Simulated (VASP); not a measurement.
# Cl (Pm-3m) in VASP: notebook

The runs below take Cl through electric field gradients, with PBE.

Program: VASP 6.6.1. These are calculated values, not measurements. Logs are shortened: lines on timing, memory, paths and dates and some standing lists are left out, and cuts for length are marked.

**1. The cell of the first run**

It takes space group Pm-3m (No. 221, cubic). Conventional cell: a = 2.860 Å, b = 2.860 Å, c = 2.860 Å, α = 90.00°, β = 90.00°, γ = 90.00°. Cl (site symmetry m-3m) has 6 Cl at 2.86 Å within 3.8 Å.

**2. Electric field gradients, PBE**

Input file INCAR:

```
ALGO     = Normal         # electronic algorithm
EDIFF    = 1E-8           # SCF threshold, eV
ENCUT    = 520            # plane-wave cutoff, eV
GGA      = PE             # functional
ISIF     = 2              # what is computed and relaxed
ISMEAR   = -1             # smearing method
LASPH    = True           # aspherical terms in the spheres
LCHARG   = False          # write CHGCAR
LEFG     = True         
LREAL    = False          # projectors in reciprocal space
LWAVE    = False          # write WAVECAR
NBANDS   = 10             # bands
NELM     = 80             # most SCF steps
PREC     = Accurate       # precision mode
SIGMA    = 0.05           # smearing width, eV
```

Input file KPOINTS:

```
k-points
0
Gamma
  18 18 18
```

Input file POSCAR:

```
Cl
1.0
    2.8604578128      0.0000000000      0.0000000000
    0.0000000000      2.8604578128      0.0000000000
    0.0000000000      0.0000000000      2.8604578128
Cl
1
Direct
    0.0000000000      0.0000000000      0.0000000000
```

Potentials or basis: VASP PAW PBE potentials, release 64 (Cl).

Started as:

```sh
cat potpaw_PBE.64/Cl/POTCAR > POTCAR
mpirun -np 1 vasp_std > vasp.out
```

OUTCAR:

```text
EDIFF = 1E-8
   ENCUT = 520
   GGA = PE
   ISIF = 2
   ISMEAR = -1
   LASPH = True
   LREAL = False
   NELM = 80
   PREC = Accurate

 ion  position               nearest neighbor table
   1  0.000  0.000  0.000-

  LATTYP: Found a simple cubic cell.
 ALAT       =     2.8604578128

  Lattice vectors:

 A1 = (   2.8604578128,   0.0000000000,   0.0000000000)
 A2 = (   0.0000000000,   2.8604578128,   0.0000000000)
 A3 = (   0.0000000000,   0.0000000000,   2.8604578128)

Analysis of symmetry for initial positions (statically):
=====================================================================
 Subroutine PRICEL returns:
 Original cell was already a primitive cell.

 Routine SETGRP: Setting up the symmetry group for a
 simple cubic supercell.

 Subroutine GETGRP returns: Found 48 space group operations
 (whereof 48 operations were pure point group operations)
 out of a pool of 48 trial point group operations.

The static configuration has the point symmetry O_h .

Analysis of symmetry for dynamics (positions and initial velocities):
=====================================================================
 Subroutine PRICEL returns:
 Original cell was already a primitive cell.

 Routine SETGRP: Setting up the symmetry group for a
 simple cubic supercell.

 Subroutine GETGRP returns: Found 48 space group operations
 (whereof 48 operations were pure point group operations)
 out of a pool of 48 trial point group operations.

The dynamic configuration has the point symmetry O_h .

 Subroutine INISYM returns: Found 48 space group operations
 (whereof 48 operations are pure point group operations),
 and found     1 'primitive' translations

----------------------------------------------------------------------------------------

                                     Primitive cell

  volume of cell :      23.4049

  direct lattice vectors                    reciprocal lattice vectors
     2.860457813  0.000000000  0.000000000     0.349594389  0.000000000  0.000000000
     0.000000000  2.860457813  0.000000000     0.000000000  0.349594389  0.000000000
     0.000000000  0.000000000  2.860457813     0.000000000  0.000000000  0.349594389

  length of vectors
     2.860457813  2.860457813  2.860457813     0.349594389  0.349594389  0.349594389

  position of ions in fractional coordinates (direct lattice)
     0.000000000  0.000000000  0.000000000

  ion indices of the primitive-cell ions
   primitive index   ion index
                 1           1

----------------------------------------------------------------------------------------

 KPOINTS: k-points

Automatic generation of k-mesh.
 Grid dimensions read from file:
 generate k-points for:   18   18   18

 Generating k-lattice:

  Cartesian coordinates                     Fractional coordinates (reciprocal lattice)
     0.019421910  0.000000000  0.000000000     0.055555556  0.000000000  0.000000000
     0.000000000  0.019421910  0.000000000     0.000000000  0.055555556  0.000000000
     0.000000000  0.000000000  0.019421910     0.000000000  0.000000000  0.055555556

  Length of vectors
     0.019421910  0.019421910  0.019421910

  Shift w.r.t. Gamma in fractional coordinates (k-lattice)
     0.000000000  0.000000000  0.000000000

 Subroutine IBZKPT returns following result:
 ===========================================

 Found    220 irreducible k-points:

 Following reciprocal coordinates:
            Coordinates               Weight
  0.000000  0.000000  0.000000      1.000000
  0.055556  0.000000  0.000000      6.000000
  0.111111  0.000000  0.000000      6.000000
  0.166667  0.000000  0.000000      6.000000
  0.222222  0.000000  0.000000      6.000000
  0.277778  0.000000  0.000000      6.000000
[... 16 lines left out ...]
  0.277778  0.111111  0.000000     24.000000
  0.333333  0.111111  0.000000     24.000000
 [... further k-points ...]
   k-points           NKPTS =    220   k-points in BZ     NKDIM =    220   number of bands    NBANDS=     10
   number of dos      NEDOS =    301   number of ions     NIONS =      1
   total plane-waves  NPLWV =  13824
   dimension x,y,z NGX =    24 NGY =   24 NGZ =   24
   dimension x,y,z NGXF=    48 NGYF=   48 NGZF=   48
   ions per type =               1
   NGX,Y,Z   is equivalent  to a cutoff of  13.95, 13.95, 13.95 a.u.
   NGXF,Y,Z  is equivalent  to a cutoff of  27.90, 27.90, 27.90 a.u.
 SYSTEM =  unknown system
   PREC   = accura    normal or accurate (medium, high low for compatibility)
   ISTART =      0    job   : 0-new  1-cont  2-samecut
   ICHARG =      2    charge: 1-file 2-atom 10-const
   ISPIN  =      1    spin polarized calculation?
   LNONCOLLINEAR =      F non collinear calculations
   LSORBIT =      F    spin-orbit coupling
   LASPH  =      T    aspherical Exc in radial PAW
   ENCUT  =  520.0 eV  38.22 Ry    6.18 a.u.   5.32  5.32  5.32*2*pi/ulx,y,z
   NELM   =     80;   NELMIN=  2; NELMDL= -5     # of ELM steps
   EDIFF  = 0.1E-07   stopping-criterion for ELM
   LREAL  =      F    real-space projection
   EDIFFG = 0.1E-06   stopping-criterion for IOM
   NSW    =      0    number of steps for IOM
   IBRION =     -1    ionic relax: 0-MD 1-quasi-New 2-CG
   NFREE  =      0    steps in history (QN), initial steepest desc. (CG)
   ISIF   =      2    stress and relaxation
   ISYM   =      2    0-nonsym 1-usesym 2-fastsym
   POTIM  = 0.5000    time-step for ionic-motion
   TEBEG  =    0.0;   TEEND  =   0.0 temperature during run
   PSTRESS=    0.0 pullay stress
   NELECT =       7.0000    total number of electrons
   NUPDOWN=      -1.0000    fix difference up-down
   EMIN   =  10.00;   EMAX   =-10.00  energy-range for DOS
   EFERMI =   0.00;   METHOD = LEGACY
   ISMEAR =    -1;   SIGMA  =   0.05  broadening in eV -4-tet -1-fermi 0-gaus
   EFERMI_NEDOS =   21; number of points for ismear=-14 and -15
   IALGO  =     38    algorithm
   IMIX   =      4    mixing-type and parameters
     AMIX     =   0.40;   BMIX     =  1.00
     AMIX_MAG =   1.60;   BMIX_MAG =  1.00
  volume/ion in A,a.u.               =      23.40       157.94
  Fermi-wavevector in a.u.,A,eV,Ry     =   1.094810  2.068890 16.308055  1.198608
  Thomas-Fermi vector in A             =   2.231121
   LORBIT       =      0    0 simple, 1 ext, 2 COOP (PROOUT), +10 PAW based schemes
   GGA     = PE    functional components
   LHFCALC =     F    Hartree Fock is set to
   AEXX    =    0.0000 exact exchange contribution
   IVDW    =     0    specifies the selected vdW correction
   LEPSILON=     F    determine dielectric tensor
   LRPA    =     F    only Hartree local field effects (RPA)
 non-spin polarized calculation
  energy-cutoff  :      520.00
  volume of cell :       23.40
 maximum number of plane-waves:       651
 NGX is ok and might be reduce to    24
   NGX = 11   NGY = 11   NGZ = 11

 number of electron       7.0000001 magnetization

 Free energy of the ion-electron system (eV)
  ---------------------------------------------------
  ext. energy  EPLUGINS =         0.00000000
  ---------------------------------------------------
  free energy    TOTEN  =        -1.17821358 eV

  energy without entropy =       -1.16738621  energy(sigma->0) =       -1.17279989

 E-fermi :   1.3740     XC(G=0):  -8.8964

 val. band max:        1.3512835684   @ k =   0.3333   0.2778   0.1111
 cond. band min:       1.3754136657   @ k =   0.1111   0.1111   0.0000
 fundamental gap:      0.0241300973
 Fermi energy:         1.3739616951

 k-point     1 :       0.0000    0.0000    0.0000
  band No.  band energies     occupation
      1     -14.3620      2.00000
      2       1.2477      1.85191
      3       1.2477      1.85191
      4       1.2477      1.85191
      5       9.5888      0.00000
      6      11.6583      0.00000
      7      11.6583      0.00000
      8      22.0536      0.00000
      9      22.0536      0.00000
     10      22.0536      0.00000

 k-point     2 :       0.0556    0.0000    0.0000
  band No.  band energies     occupation
      1     -14.3346      2.00000
      2       1.0326      1.99784
      3       1.2641      1.80002
      4       1.2641      1.80002
      5       9.7162      0.00000
      6      11.6941      0.00000
      7      11.8616      0.00000
      8      21.6818      0.00000
      9      21.6818      0.00000
     10      22.0727      0.00000
[... 274 lines left out ...]
 k-point    24 :       0.3333    0.1111    0.0000
  band No.  band energies     occupation
      1     -13.4810      2.00000
      2      -2.5187      2.00000
      3       0.9906      1.99906
      4       1.7437      0.00123
      5      11.9955      0.00000
      6      13.2394      0.00000
      7      14.8674      0.00000
      8      17.5884      0.00000
      9      17.6404      0.00000
     10      21.6186      0.00000

 [... further k-points ...]

------------------------ aborting loop because EDIFF is reached ----------------------------------------

  FORCE on cell =-STRESS in cart. coord.  units (eV):
  Direction    XX          YY          ZZ          XY          YZ          ZX
  --------------------------------------------------------------------------------------
  -------------------------------------------------------------------------------------
  Total       -0.0110580     -0.0110580     -0.0110580      0.0000000      0.0000000      0.0000000
  in kB       -0.7569704     -0.7569704     -0.7569704      0.0000000      0.0000000      0.0000000
  external PRESSURE =      -0.7569704 kB  Pullay stress =       0.0000000 kB

 VOLUME and BASIS-vectors are now :
 -----------------------------------------------------------------------------
  energy-cutoff  :      520.00
  volume of cell :       23.40
      direct lattice vectors                 reciprocal lattice vectors
     2.860457813  0.000000000  0.000000000     0.349594389  0.000000000  0.000000000
     0.000000000  2.860457813  0.000000000     0.000000000  0.349594389  0.000000000
     0.000000000  0.000000000  2.860457813     0.000000000  0.000000000  0.349594389

 POSITION                                       TOTAL-FORCE (eV/Angst)
 -----------------------------------------------------------------------------------
      0.00000      0.00000      0.00000         0.000000      0.000000      0.000000
 -----------------------------------------------------------------------------------
    total drift:                                0.000000     -0.000000      0.000000

  FREE ENERGIE OF THE ION-ELECTRON SYSTEM (eV)
  ---------------------------------------------------
  free  energy   TOTEN  =        -1.1782135795 eV

  energy  without entropy=       -1.1673862096  energy(sigma->0) =       -1.17279989

 Electric field gradients (V/A^2)
---------------------------------------------------------------------
 ion       V_xx      V_yy      V_zz      V_xy      V_xz      V_yz
---------------------------------------------------------------------
   1       0.000     0.000    -0.000     0.000     0.000    -0.000
---------------------------------------------------------------------

 Electric field gradients after diagonalization (V/A^2)
 (convention: |V_zz| > |V_xx| > |V_yy|)
----------------------------------------------------------------------
 ion       V_xx      V_yy      V_zz     asymmetry (V_yy - V_xx)/ V_zz
----------------------------------------------------------------------
   1      -0.000     0.000     0.000       0.714
----------------------------------------------------------------------

           NMR quadrupolar parameters

 Cq : quadrupolar parameter    Cq=e*Q*V_zz/h
 eta: asymmetry parameters     (V_yy - V_xx)/ V_zz
 Q  : nuclear electric quadrupole moment in mb (millibarn)
----------------------------------------------------------------------
 ion       Cq(MHz)       eta       Q (mb)
----------------------------------------------------------------------
   1       0.000       0.714       1.000
----------------------------------------------------------------------
```

It took 22 s on 1 thread of Oxide Virtual Turin-like, shared host; peak memory 0.13 GiB.

What came out:

| Property | Result |
| --- | --- |
| Free energy | -1.1782 eV |
| Pressure | -0.1 GPa |
| Band gap on the k mesh | zero (an odd number of electrons rules out a gap without spin polarisation) |
| Largest electric field gradient by atom | under 0.05 V/Å² on every atom |

Levels at points of the mesh, in eV from the Fermi level:
| k point | band 1 | band 2 | band 3 | band 4 | band 5 | band 6 | band 7 | band 8 | band 9 |
| --- | --- | --- | --- | --- | --- | --- | --- | --- | --- |
| (0.00, 0.00, 0.00) | -15.74 | -0.13 | -0.13 | -0.13 | 8.21 | 10.28 | 10.28 | 20.68 | 20.68 |
| (0.50, 0.00, 0.00) | -14.64 | -5.00 | 0.47 | 0.47 | 11.71 | 11.81 | 13.28 | 15.17 | 15.17 |
| (0.50, 0.50, 0.00) | -13.62 | -3.87 | -3.87 | 1.00 | 6.61 | 13.58 | 16.56 | 16.56 | 18.32 |
| (0.50, 0.50, 0.50) | -12.66 | -2.95 | -2.95 | -2.95 | 9.04 | 9.04 | 9.04 | 14.34 | 24.59 |

Caveat: an odd number of electrons without spin polarisation forces a metal; a magnetic or distorted state may lie lower.

**3. Electric field gradients, PBE**

Input file INCAR:

```
SYSTEM = Cl
PREC     = Accurate       ! precision mode
ENCUT    = 520            ! plane-wave cutoff, eV
EDIFF    = 1E-8           ! SCF threshold, eV
ISMEAR   = -1             ! smearing method
SIGMA    = 0.05           ! smearing width, eV
LREAL    = .FALSE.        ! projectors in reciprocal space
LASPH    = .TRUE.         ! aspherical terms in the spheres
NELM     = 80             ! most SCF steps
ALGO     = Normal         ! electronic algorithm
ISIF     = 2              ! what is computed and relaxed
LWAVE    = .FALSE.        ! write WAVECAR
LCHARG   = .FALSE.        ! write CHGCAR
GGA      = PE             ! functional
LEFG     = .TRUE.       
NBANDS   = 10             ! bands
```

Input file KPOINTS:

```
regular mesh
0
G
  18 18 18
  0 0 0
```

POSCAR is that of step 2.

Potentials or basis: VASP PAW PBE potentials, release 64 (Cl).

Started as:

```sh
cat potpaw_PBE.64/Cl/POTCAR > POTCAR
mpirun -np 1 vasp_std > vasp.out
```

OUTCAR:

```text
SYSTEM = Cl
   PREC = Accurate
   ENCUT = 520
   EDIFF = 1E-8
   ISMEAR = -1
   LREAL = .FALSE.
   LASPH = .TRUE.
   NELM = 80
   ISIF = 2
   GGA = PE

 ion  position               nearest neighbor table
   1  0.000  0.000  0.000-

  LATTYP: Found a simple cubic cell.
 ALAT       =     2.8604578128

  Lattice vectors:

 A1 = (   2.8604578128,   0.0000000000,   0.0000000000)
 A2 = (   0.0000000000,   2.8604578128,   0.0000000000)
 A3 = (   0.0000000000,   0.0000000000,   2.8604578128)

Analysis of symmetry for initial positions (statically):
=====================================================================
 Subroutine PRICEL returns:
 Original cell was already a primitive cell.

 Routine SETGRP: Setting up the symmetry group for a
 simple cubic supercell.

 Subroutine GETGRP returns: Found 48 space group operations
 (whereof 48 operations were pure point group operations)
 out of a pool of 48 trial point group operations.

The static configuration has the point symmetry O_h .

Analysis of symmetry for dynamics (positions and initial velocities):
=====================================================================
 Subroutine PRICEL returns:
 Original cell was already a primitive cell.

 Routine SETGRP: Setting up the symmetry group for a
 simple cubic supercell.

 Subroutine GETGRP returns: Found 48 space group operations
 (whereof 48 operations were pure point group operations)
 out of a pool of 48 trial point group operations.

The dynamic configuration has the point symmetry O_h .

 Subroutine INISYM returns: Found 48 space group operations
 (whereof 48 operations are pure point group operations),
[... 156 lines left out ...]
      6      11.6583      0.00000
      7      11.6583      0.00000
      8      22.0536      0.00000
      9      22.0536      0.00000
     10      22.0536      0.00000
[... 287 lines left out ...]
 k-point    24 :       0.3333    0.1111    0.0000
  band No.  band energies     occupation
      1     -13.4810      2.00000
      2      -2.5187      2.00000
      3       0.9906      1.99906
      4       1.7437      0.00123
      5      11.9955      0.00000
      6      13.2394      0.00000
      7      14.8674      0.00000
      8      17.5884      0.00000
      9      17.6404      0.00000
     10      21.6186      0.00000

 [... further k-points ...]

------------------------ aborting loop because EDIFF is reached ----------------------------------------

  FORCE on cell =-STRESS in cart. coord.  units (eV):
  Direction    XX          YY          ZZ          XY          YZ          ZX
  --------------------------------------------------------------------------------------
  -------------------------------------------------------------------------------------
  Total       -0.0110580     -0.0110580     -0.0110580      0.0000000      0.0000000      0.0000000
  in kB       -0.7569704     -0.7569704     -0.7569704      0.0000000      0.0000000      0.0000000
  external PRESSURE =      -0.7569704 kB  Pullay stress =       0.0000000 kB

 VOLUME and BASIS-vectors are now :
 -----------------------------------------------------------------------------
  energy-cutoff  :      520.00
  volume of cell :       23.40
      direct lattice vectors                 reciprocal lattice vectors
     2.860457813  0.000000000  0.000000000     0.349594389  0.000000000  0.000000000
     0.000000000  2.860457813  0.000000000     0.000000000  0.349594389  0.000000000
     0.000000000  0.000000000  2.860457813     0.000000000  0.000000000  0.349594389

 POSITION                                       TOTAL-FORCE (eV/Angst)
 -----------------------------------------------------------------------------------
      0.00000      0.00000      0.00000         0.000000      0.000000      0.000000
 -----------------------------------------------------------------------------------
    total drift:                                0.000000     -0.000000      0.000000

  FREE ENERGIE OF THE ION-ELECTRON SYSTEM (eV)
  ---------------------------------------------------
  free  energy   TOTEN  =        -1.1782135795 eV

  energy  without entropy=       -1.1673862096  energy(sigma->0) =       -1.17279989

 Electric field gradients (V/A^2)
---------------------------------------------------------------------
 ion       V_xx      V_yy      V_zz      V_xy      V_xz      V_yz
---------------------------------------------------------------------
   1       0.000     0.000    -0.000     0.000     0.000    -0.000
---------------------------------------------------------------------

 Electric field gradients after diagonalization (V/A^2)
 (convention: |V_zz| > |V_xx| > |V_yy|)
----------------------------------------------------------------------
 ion       V_xx      V_yy      V_zz     asymmetry (V_yy - V_xx)/ V_zz
----------------------------------------------------------------------
   1      -0.000     0.000     0.000       0.714
----------------------------------------------------------------------

           NMR quadrupolar parameters

 Cq : quadrupolar parameter    Cq=e*Q*V_zz/h
 eta: asymmetry parameters     (V_yy - V_xx)/ V_zz
 Q  : nuclear electric quadrupole moment in mb (millibarn)
----------------------------------------------------------------------
 ion       Cq(MHz)       eta       Q (mb)
----------------------------------------------------------------------
   1       0.000       0.714       1.000
----------------------------------------------------------------------
```

It took 24 s on 1 thread of Oxide Virtual Turin-like, shared host; peak memory 0.13 GiB.

Results:

```
Free energy                             : -1.1782 eV
Pressure                                : -0.1 GPa
Band gap on the k mesh                  : zero (an odd number of electrons rules out a gap without spin polarisation)
Largest electric field gradient by atom : under 0.05 V/Å² on every atom
```

Caveat: an odd number of electrons without spin polarisation forces a metal; a magnetic or distorted state may lie lower.

(Part 1 of 2 ends here.)

The gap in the log of VASP goes by the Fermi energy; the results here count the filled bands.